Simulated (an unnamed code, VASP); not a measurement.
## One calculation of BeS, two programs

```
Be S
1.0
     5.72924    0.00000    0.00000
     0.00000   11.95206    0.00000
     0.00000    0.00000    3.45419
Be S
8 8
Direct
  0.83695 0.66693 0.00000
  0.33695 0.83307 0.00000
  0.83891 0.91154 0.50000
  0.33891 0.58846 0.50000
  0.16305 0.33307 0.00000
  0.66305 0.16693 0.00000
  0.16109 0.08846 0.50000
  0.66109 0.41154 0.50000
  0.70832 0.83342 0.00000
  0.20832 0.66658 0.00000
  0.71020 0.58781 0.50000
  0.21020 0.91219 0.50000
  0.29168 0.16658 0.00000
  0.79168 0.33342 0.00000
  0.28980 0.41219 0.50000
  0.78980 0.08781 0.50000
```

Alike in both runs: functional PBE; k mesh 4 × 2 × 6; occupations gaussian, width 0.1 eV; no spin polarisation.

The unnamed code relaxed the structure, and its values are those at the end. VASP's run is a single point on that final structure, the one shown.

|  | VASP | unnamed code |
| --- | --- | --- |
| version | VASP 6.6.1 | unnamed code |
| potentials or method | VASP PAW PBE potentials, release 64 (Be, S) | scalar-relativistic, plane waves, PAW |
| plane-wave cutoff (eV) | 520 | 420 |
| valence electrons in the cell | 64 | 64 |

|  | VASP | unnamed code | unnamed code less VASP |
| --- | --- | --- | --- |
| gap on the k mesh at the Fermi level (eV) | 3.67 | 3.67 | -0.005 |
| least direct gap on the mesh (eV) | 4.06 | 4.05 | -0.009 |
| pressure (GPa) | 0.1 | 0.1 | -0.01 |

The functional is the same, so the differences come from potentials, cutoffs and numerics.

Time and hardware:

- unnamed code: 49 s of wall time on 1 thread of an Intel Xeon 6975P-C (Granite Rapids), started by `dft run input.yaml --threads 1 --pin off --max-ram 2560MiB --backend cpu --events-out ev --progress --plain --runs-dir out`.

Each time is that of a single run on a shared host, so it is rough. The unnamed code's time covers its whole relaxation, of 6 steps. The unnamed code was a development build.
